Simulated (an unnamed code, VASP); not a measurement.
**Sc: VASP beside the unnamed code**

The input INCAR:

```
SYSTEM = Sc
PREC = Accurate ; ENCUT = 520
EDIFF = 1E-6 ; ISMEAR = 0
SIGMA = 0.15 ; LREAL = .FALSE.
LASPH = .TRUE. ; NELM = 100
ALGO = Fast ; ISIF = 2
LWAVE = .FALSE. ; LCHARG = .FALSE.
GGA = PS ; NBANDS = 12
```

KPOINTS

```
regular mesh
0
G
  18 18 18
  0 0 0
```

The input POSCAR:

```
Sc
1.0
    0.0000000000      2.2023850000      2.2023850000
    2.2023850000      0.0000000000      2.2023850000
    2.2023850000      2.2023850000      0.0000000000
Sc
1
Direct
    0.0000000000      0.0000000000      0.0000000000
```

Input for the unnamed code:

```yaml
crystal:
  lattice:
    - [0.0, 2.202385, 2.202385]
    - [2.202385, 0.0, 2.202385]
    - [2.202385, 2.202385, 0.0]
  atoms:
    - { symbol: Sc, position: [0.0, 0.0, 0.0] }
basis:
  ecutwfc: 420
kpoints:
  mp_grid: { grid: [18, 18, 18] }
hamiltonian:
  xc: pbesol
scf:
  occupations: { method: gaussian, width: 0.15 }
output:
  forces: true
  stress: true
  eigenvalues: true
```

Change from the starting cell: strain -0.030 along x and y, -0.030 along z, atoms carried along.

Alike in both runs: task single point; functional PBEsol; k mesh 18 × 18 × 18; occupations gaussian, width 0.15 eV; no spin polarisation.

```csv
,VASP,unnamed code
version,VASP 6.6.1,unnamed code
potentials or method,"VASP PAW PBE potentials, release 64 (Sc_sv)","scalar-relativistic, plane waves, PAW"
plane-wave cutoff (eV),520,420
valence electrons in the cell,11,11
```

|  | VASP | unnamed code | unnamed code less VASP |
| --- | --- | --- | --- |
| gap on the k mesh at the Fermi level (eV) | none | none | - |
| pressure (GPa) | 6.3 | 6.3 | +0.01 |

VASP's potentials were made for PBE, not for PBEsol. A gap of «none» marks a metal or a gap that the smearing closes.

Cost of the runs:

- unnamed code: 2.3 s of wall time on 1 thread of an Arm Neoverse V1, started by `dft run input.yaml --threads 1 --pin off --max-ram 2560MiB --backend cpu --events-out ev --progress --plain --runs-dir out`.

Each run was timed once on a host shared with other jobs, which can slow it. A run may also have computed things that aren't shown. The unnamed code was a development build.
